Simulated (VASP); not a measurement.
# MnS (F-43m) in VASP: a series of runs, part 2 of 2

VASP 6.6.1. Earlier steps stand in the parts before.

## Step 5: Single point, PBE, collinear spin, ferromagnetic start (23.15 Å³/atom)

This run uses another cell than the first one, of 23.15 Å³/atom.

File INCAR:

```
  PREC = Accurate
  ENCUT = 520
  EDIFF = 1E-6
  ISMEAR = 0
  SIGMA = 0.1
  LREAL = F
  LASPH = T
  NELM = 150
  ALGO = Normal
  ISIF = 2
  LWAVE = F
  LCHARG = F
  ISPIN = 2
  MAGMOM = 4.63 0.14
  LORBIT = 11
  LMAXMIX = 4
  GGA = PE
  NBANDS = 20
```

File KPOINTS:

```
regular mesh
0
Gamma
  14 14 14
```

File POSCAR:

```
MnS
1.0
    0.0000000000      2.8501853697      2.8501853697
    2.8501853697      0.0000000000      2.8501853697
    2.8501853697      2.8501853697      0.0000000000
Mn S
1 1
Direct
    0.0000000000      0.0000000000      0.0000000000
    0.7500000000      0.7500000000      0.7500000000
```

Command:

```
$ cat potpaw_PBE.64/Mn_pv/POTCAR potpaw_PBE.64/S/POTCAR > POTCAR
$ mpirun -np 1 vasp_std > vasp.out
```

Run time: 2.2 min. Hardware: 1 thread of AMD EPYC 9R45 (Zen 5), shared host; peak memory 0.25 GiB.

It converged, with:

```
Free energy                                           : -14.0807 eV
Pressure                                              : -1.5 GPa
Net moment                                            : 4.99 μB per cell
Site moments                                          : Mn +4.39; S +0.09 μB
Valence electrons inside the program's atomic spheres : Mn 11.33; S 3.75
```

Levels at points of the mesh, in eV from the Fermi level:
Spin up:
```tsv
k point	band 9	band 10	band 11	band 12	band 13	band 14	band 15	band 16
(0.00, 0.00, 0.00)	-3.26	0.02	0.02	0.02	0.72	5.71	5.71	5.71
(0.50, 0.00, 0.00)	-3.17	-2.98	-0.92	-0.92	2.72	6.12	6.12	6.55
(0.50, 0.50, 0.00)	-3.08	-2.80	-2.22	-2.22	2.63	4.14	8.66	10.23
```
Spin down:
```csv
k point,band 3,band 4,band 5,band 6,band 7,band 8,band 9,band 10,band 11,band 12
"(0.00, 0.00, 0.00)",-46.20,-13.38,-3.17,-3.17,-3.17,0.84,0.84,1.77,2.84,2.84
"(0.50, 0.00, 0.00)",-46.20,-12.81,-4.94,-3.11,-3.11,0.90,0.95,0.95,1.96,1.96
"(0.50, 0.50, 0.00)",-46.21,-12.63,-4.86,-3.23,-3.23,0.11,0.85,1.23,1.29,1.29
```

Caveat: a cell with one magnetic atom can't hold antiferromagnetic order, which such compounds often take; semilocal functionals often make such compounds metallic where correlation or magnetic order opens a gap, which also shifts bond lengths.

## Step 6: Single point, PBE, collinear spin, ferromagnetic start (23.83 Å³/atom)

Changes to INCAR since step 5:

```diff
@@ -5,4 +5,4 @@
   SIGMA = 0.1
-  LREAL = F
-  LASPH = T
+  LREAL = False
+  LASPH = True
   NELM = 150
@@ -10,4 +10,4 @@
   ISIF = 2
-  LWAVE = F
-  LCHARG = F
+  LWAVE = False
+  LCHARG = False
   ISPIN = 2
```

KPOINTS is that of step 5.

File POSCAR:

```
MnS
1.0
    0.0000000000      2.8775926796      2.8775926796
    2.8775926796      0.0000000000      2.8775926796
    2.8775926796      2.8775926796      0.0000000000
Mn S
1 1
Direct
    0.0000000000      0.0000000000      0.0000000000
    0.7500000000      0.7500000000      0.7500000000
```

Potentials or basis: VASP PAW PBE potentials, release 64 (Mn_pv, S).

Command:

```
$ cat potpaw_PBE.64/Mn_pv/POTCAR potpaw_PBE.64/S/POTCAR > POTCAR
$ mpirun -np 1 vasp_std > vasp.out
```

Wall time 2.2 min (1 thread of AMD EPYC 9R45 (Zen 5), shared host); peak memory 0.26 GiB.

Results (log left out):

- Free energy: -14.0621 eV
- Pressure: -3.0 GPa
- Band gap on the k mesh: 0.24 eV (least direct gap 0.69 eV)
- Net moment: 5.00 μB per cell
- Site moments: Mn +4.41; S +0.09 μB
- Valence electrons inside the program's atomic spheres: Mn 11.30; S 3.74

Levels at points of the mesh, in eV from the valence-band top:
Spin up:
| k point | band 9 | band 10 | band 11 | band 12 | band 13 | band 14 | band 15 | band 16 |
| --- | --- | --- | --- | --- | --- | --- | --- | --- |
| (0.00, 0.00, 0.00) | -3.19 | 0.00 | 0.00 | 0.00 | 0.69 | 5.73 | 5.73 | 5.73 |
| (0.50, 0.00, 0.00) | -3.11 | -2.93 | -0.90 | -0.90 | 2.70 | 6.14 | 6.14 | 6.50 |
| (0.50, 0.50, 0.00) | -3.02 | -2.74 | -2.15 | -2.15 | 2.68 | 4.13 | 8.53 | 10.08 |
Spin down:
```
           k point  band 3  band 4  band 5  band 6  band 7  band 8  band 9  band 10  band 11  band 12
(0.00, 0.00, 0.00)  -46.14  -13.19   -3.02   -3.02   -3.02    0.93    0.93     1.75     2.83     2.83
(0.50, 0.00, 0.00)  -46.14  -12.65   -4.75   -2.97   -2.97    0.98    1.04     1.04     2.00     2.00
(0.50, 0.50, 0.00)  -46.14  -12.48   -4.67   -3.09   -3.09    0.25    0.93     1.29     1.36     1.36
```

Caveat: a cell with one magnetic atom can't hold antiferromagnetic order, which such compounds often take. A k mesh can miss the band edges.

## Step 7: Single point, PBE, collinear spin, ferromagnetic start (24.73 Å³/atom)

This run uses another cell than the first one, of 24.73 Å³/atom.

File INCAR:

```
SYSTEM = MnS
PREC = Accurate ; ENCUT = 520
EDIFF = 1E-7 ; ISMEAR = 0
SIGMA = 0.1 ; LREAL = .FALSE.
LASPH = .TRUE. ; NELM = 150
ALGO = Normal ; ISIF = 2
LWAVE = .FALSE. ; LCHARG = .FALSE.
ISPIN = 2 ; MAGMOM = 4.63 0.14
LORBIT = 11 ; LMAXMIX = 4
GGA = PE ; NBANDS = 20
```

File KPOINTS:

```
regular mesh
0
G
  14 14 14
  0 0 0
```

File POSCAR:

```
MnS
1.0
    0.0000000000      2.9133428280      2.9133428280
    2.9133428280      0.0000000000      2.9133428280
    2.9133428280      2.9133428280      0.0000000000
Mn S
1 1
Direct
    0.0000000000      0.0000000000      0.0000000000
    0.7500000000      0.7500000000      0.7500000000
```

Command:

```
$ cat potpaw_PBE.64/Mn_pv/POTCAR potpaw_PBE.64/S/POTCAR > POTCAR
$ mpirun -np 1 vasp_std > vasp.out
```

Run time: 2.8 min. Hardware: 1 thread of AMD EPYC 9R45 (Zen 5), shared host; peak memory 0.28 GiB.

It converged, with:

```
Free energy                                           : -14.0197 eV
Pressure                                              : -4.6 GPa
Band gap on the k mesh                                : 0.41 eV (least direct gap 0.68 eV)
Net moment                                            : 5.00 μB per cell
Site moments                                          : Mn +4.42; S +0.08 μB
Valence electrons inside the program's atomic spheres : Mn 11.28; S 3.72
```

Levels at points of the mesh, in eV from the valence-band top:
Spin up:
| k point | band 10 | band 11 | band 12 | band 13 | band 14 | band 15 |
| --- | --- | --- | --- | --- | --- | --- |
| (0.00, 0.00, 0.00) | 0.00 | 0.00 | 0.00 | 0.68 | 5.78 | 5.78 |
| (0.50, 0.00, 0.00) | -2.85 | -0.84 | -0.84 | 2.69 | 6.18 | 6.18 |
| (0.50, 0.50, 0.00) | -2.66 | -2.05 | -2.05 | 2.76 | 4.14 | 8.40 |
Spin down:
| k point | band 5 | band 6 | band 7 | band 8 | band 9 | band 10 |
| --- | --- | --- | --- | --- | --- | --- |
| (0.00, 0.00, 0.00) | -2.81 | -2.81 | -2.81 | 1.05 | 1.05 | 1.73 |
| (0.50, 0.00, 0.00) | -4.49 | -2.77 | -2.77 | 1.10 | 1.15 | 1.15 |
| (0.50, 0.50, 0.00) | -4.42 | -2.90 | -2.90 | 0.43 | 1.05 | 1.39 |

Caveat: the cell stands under tension; a cell with one magnetic atom can't hold antiferromagnetic order, which such compounds often take. Expect the measured gap to be larger: semilocal functionals such as PBE lack the derivative discontinuity.

## Step 8: The runs side by side

```tsv
cell	gap on the mesh (eV)	pressure (GPa)	moment (μB)
a = 4.070 Å, angles 60.0°, 2 atoms	0.24	-3.0	5.00
a = 4.120 Å, angles 60.0°, 2 atoms	0.41	-4.6	5.00
a = 3.991 Å, angles 60.0°, 2 atoms	none	0.0	4.97
a = 4.031 Å, angles 60.0°, 2 atoms	-	-1.5	4.99
```

Alike in all rows: task single point; level PBE; potentials or basis VASP PAW PBE potentials, release 64 (Mn_pv, S); spin collinear, ferromagnetic start; k mesh 14 × 14 × 14; cutoff (eV) 520; smearing gaussian 0.1 eV.

Caveats: a cell with one magnetic atom can't hold antiferromagnetic order, which such compounds often take; semilocal functionals often make such compounds metallic where correlation or magnetic order opens a gap, which also shifts bond lengths (at least some runs); the cell stands under tension (at least some runs).

Total energies depend on the potentials used, so only differences within one code and one set of settings carry meaning.
